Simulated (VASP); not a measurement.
Set up this calculation in VASP 6.6.1, as the native input.

```yaml
Task: electric field gradients
Functional: PBE
Potentials_or_basis: VASP PAW PBE potentials, release 64 (Nb_sv, N)
Cutoff: 520 eV
k_mesh: 13 × 13 × 13
Occupations: fermi-dirac, width 0.08 eV
Spin: no spin polarisation
Dipole_correction: no
Further_INCAR_settings: ALGO = Normal; EDIFF = 1e-08; NBANDS = 16
```

The structure of NbN lies in POSCAR:

```
NbN
1.0
    0.0000000000      2.1500828008      2.1500828008
    2.1500828008      0.0000000000      2.1500828008
    2.1500828008      2.1500828008      0.0000000000
Nb N
1 1
Direct
    0.5000000000      0.5000000000      0.5000000000
    0.0000000000      0.0000000000      0.0000000000
```

One way to write it, as run:

INCAR

```
  PREC = Accurate
  ENCUT = 520
  EDIFF = 1E-8
  ISMEAR = -1
  SIGMA = 0.08
  LREAL = False
  LASPH = True
  NELM = 120
  ALGO = Normal
  ISIF = 2
  LWAVE = False
  LCHARG = False
  GGA = PE
  LEFG = True
  NBANDS = 16
  GGA_COMPAT = False
```

KPOINTS

```
regular mesh
0
Gamma
  13 13 13
```

Potentials or basis: VASP PAW PBE potentials, release 64 (Nb_sv, N).

Launch:

```sh
$ cat potpaw_PBE.64/Nb_sv/POTCAR potpaw_PBE.64/N/POTCAR > POTCAR
$ mpirun -np 1 vasp_std > vasp.out
```

It gave:

```yaml
Pressure: 30.0 GPa
Band_gap_on_the_k_mesh: zero (bands 9 and 10 overlap by 3.77 eV)
Largest_electric_field_gradient_by_atom: under 0.05 V/Å² on every atom
```

Caveat: the cell stands under pressure.

Wall time 14 s on 1 thread of Intel(R) Xeon(R) Platinum 8488C (Sapphire Rapids), with other jobs on the host, peak memory 0.16 GiB.
